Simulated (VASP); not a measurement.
# Ga2PtS4 (P3m1) in VASP: notebook

Ga2PtS4 is run at these levels: PBE; tasks: single point.

Program: VASP 6.6.1. These are calculated values, not measurements. Logs are shortened: lines on timing, memory, paths and dates and some standing lists are left out, and cuts for length are marked.

### 1 The cell of the first run

It takes space group P3m1 (No. 156, trigonal). Conventional cell: a = 3.602 Å, b = 3.602 Å, c = 15.123 Å, α = 90.00°, β = 90.00°, γ = 120.00°. Ga (site symmetry 3m) has 3 S at 2.35 Å and 1 Ga at 2.47 Å within 3.1 Å. Within 3.1 Å of Ga (site symmetry 3m) lie 3 S at 2.35 Å and 1 Ga at 2.47 Å. Pt (site symmetry 3m) has 6 S at 2.41 Å within 3.2 Å. Within 3.2 Å of S (site symmetry 3m) lie 3 Pt at 2.41 Å and 3 S at 3.20 Å. S (site symmetry 3m) has 3 Pt at 2.41 Å and 3 S at 3.20 Å within 3.2 Å. Within 3.1 Å of S (site symmetry 3m) lie 3 Ga at 2.35 Å. Within 3.1 Å of S (site symmetry 3m) lie 3 Ga at 2.35 Å.

### 2 Single point, PBE

Input file INCAR:

```
ALGO = Normal ; EDIFF = 1E-7
ENCUT = 520 ; GGA = PE
ISIF = 2 ; ISMEAR = 0
LASPH = T ; LCHARG = F
LREAL = F ; LWAVE = F
NBANDS = 39 ; NELM = 80
PREC = Accurate ; SIGMA = 0.02
```

Input file KPOINTS:

```
k-points
0
Gamma
  12 12 2
```

Input file POSCAR:

```
Ga2PtS4
1.0
    3.6018020184      0.0000000000      0.0000000000
   -1.8009010092      3.1192520474      0.0000000000
    0.0000000000      0.0000000000     15.1229108452
Ga Pt S
2 1 4
Direct
    0.3333333333      0.6666666667      0.4183189279
    0.3333333333      0.6666666667      0.5816913109
    0.0000000000      0.0000000000      0.9999934915
    0.6666666667      0.3333333333      0.9197277340
    0.3333333333      0.6666666667      0.0802536517
    0.0000000000      0.0000000000      0.3458238672
    0.0000000000      0.0000000000      0.6541910167
```

Potentials or basis: VASP PAW PBE potentials, release 64 (Ga_d, Pt, S).

Launch:

```console
$ cat potpaw_PBE.64/Ga_d/POTCAR potpaw_PBE.64/Pt/POTCAR potpaw_PBE.64/S/POTCAR > POTCAR
$ mpirun -np 1 vasp_std > vasp.out
```

OUTCAR:

```text
EDIFF = 1E-7
   ENCUT = 520
   GGA = PE
   ISIF = 2
   ISMEAR = 0
   LASPH = T
   LREAL = F
   NELM = 80
   PREC = Accurate

 ion  position               nearest neighbor table
   1  0.333  0.667  0.418-   6 2.35   6 2.35   6 2.35   2 2.47
   2  0.333  0.667  0.582-   7 2.35   7 2.35   7 2.35   1 2.47
   3  0.000  0.000  1.000-   5 2.41   5 2.41   5 2.41   4 2.41   4 2.41   4 2.41
   4  0.667  0.333  0.920-   3 2.41   3 2.41   3 2.41
   5  0.333  0.667  0.080-   3 2.41   3 2.41   3 2.41
   6  0.000  0.000  0.346-   1 2.35   1 2.35   1 2.35
   7  0.000  0.000  0.654-   2 2.35   2 2.35   2 2.35

  LATTYP: Found a hexagonal cell.
 ALAT       =     3.6018020184
 C/A-ratio  =     4.1987068606

  Lattice vectors:

 A1 = (   3.6018020184,   0.0000000000,   0.0000000000)
 A2 = (  -1.8009010092,   3.1192520474,   0.0000000000)
 A3 = (   0.0000000000,   0.0000000000,  15.1229108452)

Analysis of symmetry for initial positions (statically):
=====================================================================
 Subroutine PRICEL returns:
 Original cell was already a primitive cell.

 Routine SETGRP: Setting up the symmetry group for a
 hexagonal supercell.

 Subroutine GETGRP returns: Found  6 space group operations
 (whereof  6 operations were pure point group operations)
 out of a pool of 24 trial point group operations.

The static configuration has the point symmetry C_3v.

Analysis of symmetry for dynamics (positions and initial velocities):
=====================================================================
 Subroutine PRICEL returns:
 Original cell was already a primitive cell.

 Routine SETGRP: Setting up the symmetry group for a
 hexagonal supercell.

 Subroutine GETGRP returns: Found  6 space group operations
 (whereof  6 operations were pure point group operations)
 out of a pool of 24 trial point group operations.

The dynamic configuration has the point symmetry C_3v.

 Subroutine INISYM returns: Found  6 space group operations
 (whereof  6 operations are pure point group operations),
 and found     1 'primitive' translations

----------------------------------------------------------------------------------------

                                     Primitive cell

  volume of cell :     169.9048

[... 94 lines left out ...]
   LSORBIT =      F    spin-orbit coupling
   LASPH  =      T    aspherical Exc in radial PAW
   ENCUT  =  520.0 eV  38.22 Ry    6.18 a.u.   6.70  6.70 28.12*2*pi/ulx,y,z
   NELM   =     80;   NELMIN=  2; NELMDL= -5     # of ELM steps
   EDIFF  = 0.1E-06   stopping-criterion for ELM
   LREAL  =      F    real-space projection
   EDIFFG = 0.1E-05   stopping-criterion for IOM
   NSW    =      0    number of steps for IOM
   IBRION =     -1    ionic relax: 0-MD 1-quasi-New 2-CG
   NFREE  =      0    steps in history (QN), initial steepest desc. (CG)
   ISIF   =      2    stress and relaxation
   ISYM   =      2    0-nonsym 1-usesym 2-fastsym
   POTIM  = 0.5000    time-step for ionic-motion
   TEBEG  =    0.0;   TEEND  =   0.0 temperature during run
   PSTRESS=    0.0 pullay stress
   NELECT =      60.0000    total number of electrons
   NUPDOWN=      -1.0000    fix difference up-down
   EMIN   =  10.00;   EMAX   =-10.00  energy-range for DOS
   EFERMI =   0.00;   METHOD = LEGACY
   ISMEAR =     0;   SIGMA  =   0.02  broadening in eV -4-tet -1-fermi 0-gaus
   EFERMI_NEDOS =   21; number of points for ismear=-14 and -15
   IALGO  =     38    algorithm
   IMIX   =      4    mixing-type and parameters
     AMIX     =   0.40;   BMIX     =  1.00
     AMIX_MAG =   1.60;   BMIX_MAG =  1.00
  volume/ion in A,a.u.               =      24.27       163.80
  Fermi-wavevector in a.u.,A,eV,Ry     =   1.157151  2.186698 18.218178  1.338998
  Thomas-Fermi vector in A             =   2.293765
   LORBIT       =      0    0 simple, 1 ext, 2 COOP (PROOUT), +10 PAW based schemes
   GGA     = PE    functional components
   LHFCALC =     F    Hartree Fock is set to
   AEXX    =    0.0000 exact exchange contribution
   IVDW    =     0    specifies the selected vdW correction
   LEPSILON=     F    determine dielectric tensor
   LRPA    =     F    only Hartree local field effects (RPA)
 non-spin polarized calculation
 Gauss-broadening in eV      SIGMA  =   0.02
  energy-cutoff  :      520.00
  volume of cell :      169.90
 maximum number of plane-waves:      4629
 NGX is ok and might be reduce to    28

 number of electron      59.9999992 magnetization

 Free energy of the ion-electron system (eV)
  ---------------------------------------------------
  ext. energy  EPLUGINS =         0.00000000
  ---------------------------------------------------
  free energy    TOTEN  =       -32.12618422 eV

  energy without entropy =      -32.12618422  energy(sigma->0) =      -32.12618422

 E-fermi :   2.7435     XC(G=0):  -8.7931

 val. band max:        2.6307643993   @ k =   0.0833   0.0833   0.5000
 cond. band min:       4.1661554872   @ k =   0.2500   0.0000   0.0000
 fundamental gap:      1.5353910879
 Fermi energy:         2.7435402948

 k-point     1 :       0.0000    0.0000    0.0000
  band No.  band energies     occupation
      1     -11.7291      2.00000
      2     -11.6129      2.00000
      3     -11.6129      2.00000
      4     -11.5623      2.00000
      5     -11.5623      2.00000
      6     -11.5315      2.00000
[... 997 lines left out ...]
     38       8.5207      0.00000
     39       9.8664      0.00000

 [... further k-points ...]
[... 5 lines left out ...]
  --------------------------------------------------------------------------------------
  -------------------------------------------------------------------------------------
  Total       -0.1826883     -0.1826883     -0.0833392      0.0000000      0.0000000      0.0000000
  in kB       -1.7227237     -1.7227237     -0.7858762      0.0000000      0.0000000      0.0000000
  external PRESSURE =      -1.4104412 kB  Pullay stress =       0.0000000 kB

 VOLUME and BASIS-vectors are now :
 -----------------------------------------------------------------------------
  energy-cutoff  :      520.00
  volume of cell :      169.90
      direct lattice vectors                 reciprocal lattice vectors
     3.601802018  0.000000000  0.000000000     0.277638803  0.160294837  0.000000000
    -1.800901009  3.119252047  0.000000000     0.000000000  0.320589675  0.000000000
     0.000000000  0.000000000 15.122910845     0.000000000  0.000000000  0.066124836

 POSITION                                       TOTAL-FORCE (eV/Angst)
 -----------------------------------------------------------------------------------
     -0.00000      2.07950      6.32620         0.000000      0.000000      0.004023
     -0.00000      2.07950      8.79687         0.000000      0.000000     -0.004076
      0.00000      0.00000     15.12281        -0.000000      0.000000      0.000095
      1.80090      1.03975     13.90896         0.000000     -0.000000      0.040132
     -0.00000      2.07950      1.21367        -0.000000      0.000000     -0.040157
      0.00000      0.00000      5.22986        -0.000000      0.000000     -0.002515
      0.00000      0.00000      9.89327        -0.000000     -0.000000      0.002499
 -----------------------------------------------------------------------------------
    total drift:                                0.000002     -0.000001      0.000017

  FREE ENERGIE OF THE ION-ELECTRON SYSTEM (eV)
  ---------------------------------------------------
  free  energy   TOTEN  =       -32.1261842171 eV

  energy  without entropy=      -32.1261842171  energy(sigma->0) =      -32.12618422
```

stdout:

```text
POSCAR found type information on POSCAR GaPtS
 POSCAR found :  3 types and       7 ions
 scaLAPACK will be used
 LDA part: xc-table for (Slater+PW92), standard interpolation
 POSCAR, INCAR and KPOINTS ok, starting setup
 FFT: planning ... GRIDC
 FFT: planning ... GRID_SOFT
 FFT: planning ... GRID
 WAVECAR not read
 entering main loop
```

It took 6.3 min on 1 thread of Intel Xeon Platinum 8259CL at 2.50GHz (Skylake/Cascade Lake), shared host; peak memory 0.42 GiB.

Results:

```
Free energy            : -32.1262 eV
Pressure               : -0.1 GPa
Largest force          : 0.040 eV/Å
Band gap on the k mesh : 1.54 eV (least direct gap 1.71 eV)
```

Forces in eV/Å, atoms in the order of the input:
```
Ga   0.000  0.000  0.004
Ga   0.000  0.000 -0.004
Pt   0.000  0.000  0.000
S    0.000  0.000  0.040
S    0.000  0.000 -0.040
S    0.000  0.000 -0.003
S    0.000  0.000  0.002
```

Stress tensor (GPa, compression positive):
```
-0.17  0.00  0.00
 0.00 -0.17  0.00
 0.00  0.00 -0.08
```

Levels at points of the mesh, in eV from the valence-band top:
```
           k point  band 26  band 27  band 28  band 29  band 30  band 31  band 32  band 33  band 34  band 35
(0.00, 0.00, 0.00)    -0.86    -0.81    -0.53    -0.53    -0.19     2.46     2.95     2.95     3.50     5.27
(0.50, 0.00, 0.00)    -2.02    -1.97    -1.88    -1.56    -1.29     2.34     2.52     2.66     2.74     4.46
(0.00, 0.00, 0.50)    -0.86    -0.86    -0.53    -0.53    -0.08     2.43     2.95     2.95     3.50     5.27
(0.50, 0.00, 0.50)    -2.02    -1.98    -1.88    -1.54    -1.31     2.40     2.48     2.64     2.74     4.48
```

Caveat: spin-orbit coupling is left out, which moves the levels of the heavy elements; this functional lacks dispersion, which binds layers or chains, so the pressure and a relaxed spacing across them are unreliable. A k mesh can miss the band edges.

### 3 Single point, PBE

This run uses another cell than the first one, of 24.81 Å³/atom.

Input file INCAR:

```
PREC = Accurate
ENCUT = 520
EDIFF = 1E-7
ISMEAR = 0
SIGMA = 0.01
LREAL = False
LASPH = True
NELM = 100
ALGO = Normal
ISIF = 2
LWAVE = False
LCHARG = True
GGA = PE
LELF = True
LVHAR = True
NBANDS = 39
```

Input file KPOINTS:

```
regular mesh
0
Gamma
  12 12 2
```

Input file POSCAR:

```
Ga2PtS4
1.0
    3.6022455374      0.0000000000      0.0000000000
   -1.8011227687      3.1196361460      0.0000000000
    0.0000000000      0.0000000000     15.4555860215
Ga Pt S
2 1 4
Direct
    0.3333333333      0.6666666667      0.4199664168
    0.3333333333      0.6666666667      0.5798210221
    0.0000000000      0.0000000000      1.0001419648
    0.6666666667      0.3333333333      0.9216297272
    0.3333333333      0.6666666667      0.0786495309
    0.0000000000      0.0000000000      0.3490665917
    0.0000000000      0.0000000000      0.6507247465
```

Potentials or basis: VASP PAW PBE potentials, release 64 (Ga_d, Pt, S).

Launch:

```console
$ cat potpaw_PBE.64/Ga_d/POTCAR potpaw_PBE.64/Pt/POTCAR potpaw_PBE.64/S/POTCAR > POTCAR
$ mpirun -np 1 vasp_std > vasp.out
```

OUTCAR:

```text
PREC = Accurate
   ENCUT = 520
   EDIFF = 1E-7
   ISMEAR = 0
   LREAL = False
   LASPH = True
   NELM = 100
   ISIF = 2
   GGA = PE

 ion  position               nearest neighbor table
   1  0.333  0.667  0.420-   6 2.35   6 2.35   6 2.35   2 2.47
   2  0.333  0.667  0.580-   7 2.35   7 2.35   7 2.35   1 2.47
   3  0.000  0.000  0.000-   5 2.41   5 2.41   5 2.41   4 2.41   4 2.41   4 2.41
   4  0.667  0.333  0.922-   3 2.41   3 2.41   3 2.41
   5  0.333  0.667  0.079-   3 2.41   3 2.41   3 2.41
   6  0.000  0.000  0.349-   1 2.35   1 2.35   1 2.35
[... 1220 lines left out ...]
  Total       -0.2069554     -0.2069554     -0.1066476      0.0000000      0.0000000      0.0000000
  in kB       -1.9090824     -1.9090824     -0.9837824      0.0000000      0.0000000      0.0000000
  external PRESSURE =      -1.6006491 kB  Pullay stress =       0.0000000 kB

 VOLUME and BASIS-vectors are now :
 -----------------------------------------------------------------------------
  energy-cutoff  :      520.00
  volume of cell :      173.69
      direct lattice vectors                 reciprocal lattice vectors
     3.602245537  0.000000000  0.000000000     0.277604619  0.160275102  0.000000000
    -1.801122769  3.119636146  0.000000000     0.000000000  0.320550203  0.000000000
     0.000000000  0.000000000 15.455586022     0.000000000  0.000000000  0.064701526

 POSITION                                       TOTAL-FORCE (eV/Angst)
 -----------------------------------------------------------------------------------
     -0.00000      2.07976      6.49083         0.000000     -0.000000      0.005649
     -0.00000      2.07976      8.96147         0.000000      0.000000     -0.005645
      0.00000      0.00000      0.00219        -0.000000      0.000000      0.000027
      1.80112      1.03988     14.24433        -0.000000      0.000000      0.035734
     -0.00000      2.07976      1.21557        -0.000000      0.000000     -0.035759
      0.00000      0.00000      5.39503         0.000000      0.000000     -0.008464
      0.00000      0.00000     10.05733        -0.000000      0.000000      0.008458
 -----------------------------------------------------------------------------------
    total drift:                                0.000001     -0.000001     -0.000146

  FREE ENERGIE OF THE ION-ELECTRON SYSTEM (eV)
  ---------------------------------------------------
  free  energy   TOTEN  =       -32.1267688869 eV

  energy  without entropy=      -32.1267688869  energy(sigma->0) =      -32.12676889
```

stdout:

```text
POSCAR found type information on POSCAR GaPtS
 POSCAR found :  3 types and       7 ions
 scaLAPACK will be used
 LDA part: xc-table for (Slater+PW92), standard interpolation
 POSCAR, INCAR and KPOINTS ok, starting setup
 FFT: planning ... GRIDC
 FFT: planning ... GRID_SOFT
 FFT: planning ... GRID
 WAVECAR not read
 entering main loop
```

It took 6.7 min on 1 thread of Intel Xeon Platinum 8259CL at 2.50GHz (Skylake/Cascade Lake), shared host; peak memory 0.45 GiB.

Results:

```
Free energy            : -32.1268 eV
Pressure               : -0.2 GPa
Largest force          : 0.036 eV/Å
Band gap on the k mesh : 1.56 eV (least direct gap 1.71 eV)
```

Forces on the atoms (eV/Å):
```
Ga   0.000  0.000  0.006
Ga   0.000  0.000 -0.006
Pt   0.000  0.000  0.000
S    0.000  0.000  0.036
S    0.000  0.000 -0.036
S    0.000  0.000 -0.008
S    0.000  0.000  0.008
```

Caveat: spin-orbit coupling is left out, which moves the levels of the heavy elements; this functional lacks dispersion, which binds layers or chains, so the pressure and a relaxed spacing across them are unreliable.

### 4 Single point, PBE

Input file INCAR:

```
ALGO = Normal
EDIFF = 1E-6
ENCUT = 500
GGA = PE
GGA_COMPAT = F
ISIF = 2
ISMEAR = 0
LASPH = T
LCHARG = F
LREAL = F
LWAVE = F
NBANDS = 39
NELM = 120
PREC = Accurate
SIGMA = 0.1
```

Input file KPOINTS:

```
k-points
0
Gamma
  6 6 1
```

Input file POSCAR:

```
Ga2PtS4
1.0
    3.6018020184      0.0000000000      0.0000000000
   -1.8009010092      3.1192520474      0.0000000000
    0.0000000000      0.0000000000     15.1229108452
Ga Pt S
2 1 4
Direct
    0.3333333333      0.6666666667      0.4183189279
    0.3333333333      0.6666666667      0.5816913109
    0.0000000000      0.0000000000      0.9999934915
    0.6666666667      0.3333333333      0.9197277340
    0.3333333333      0.6666666667      0.0802536517
    0.0000000000      0.0000000000      0.3458238672
    0.0000000000      0.0000000000      0.6541910167
```

Launch:

```console
$ cat potpaw_PBE.64/Ga_d/POTCAR potpaw_PBE.64/Pt/POTCAR potpaw_PBE.64/S/POTCAR > POTCAR
$ mpirun -np 1 vasp_std > vasp.out
```

Wall time 2.1 min (1 thread of Intel Xeon 8481C, shared host); peak memory 0.3 GiB.

It converged, with:

```
Free energy            : -32.1194 eV
Pressure               : -0.1 GPa
Largest force          : 0.050 eV/Å
Band gap on the k mesh : 1.81 eV
```

Forces on the atoms (eV/Å):
```
Ga   0.000  0.000  0.004
Ga   0.000  0.000 -0.003
Pt   0.000  0.000  0.000
S    0.000  0.000  0.049
S    0.000  0.000 -0.050
S    0.000  0.000 -0.001
S    0.000  0.000  0.001
```

Levels at points of the mesh, in eV from the valence-band top:
```tsv
k point	band 28	band 29	band 30	band 31	band 32	band 33
(0.00, 0.00, 0.00)	-0.53	-0.53	-0.17	2.48	2.95	2.95
(0.50, 0.00, 0.00)	-1.88	-1.55	-1.27	2.36	2.54	2.67
```

Caveat: spin-orbit coupling is left out, which moves the levels of the heavy elements; this functional lacks dispersion, which binds layers or chains, so the pressure and a relaxed spacing across them are unreliable. A k mesh can miss the band edges.

### 5 Overview

| cell | k mesh | cutoff (eV) | smearing | gap on the mesh (eV) | pressure (GPa) | largest force (eV/Å) |
| --- | --- | --- | --- | --- | --- | --- |
| a = 3.602, b = 3.602, c = 15.123 Å, angles 90.0, 90.0, 120.0°, 7 atoms, atomic positions A | 12 × 12 × 2 | 520 | gaussian 0.02 eV | 1.54 | -0.1 | 0.04 |
| a = 3.602, b = 3.602, c = 15.456 Å, angles 90.0, 90.0, 120.0°, 7 atoms, atomic positions B | 12 × 12 × 2 | 520 | gaussian 0.01 eV | 1.56 | -0.2 | 0.04 |
| a = 3.602, b = 3.602, c = 15.123 Å, angles 90.0, 90.0, 120.0°, 7 atoms, atomic positions A | 6 × 6 × 1 | 500 | gaussian 0.1 eV | 1.81 | -0.1 | 0.05 |

Alike in all rows: task single point; level PBE; potentials or basis VASP PAW PBE potentials, release 64 (Ga_d, Pt, S); no spin polarisation.

Caveats: spin-orbit coupling is left out, which moves the levels of the heavy elements; this functional lacks dispersion, which binds layers or chains, so the pressure and a relaxed spacing across them are unreliable.

Absolute energies hang on the potentials; compare differences alone.
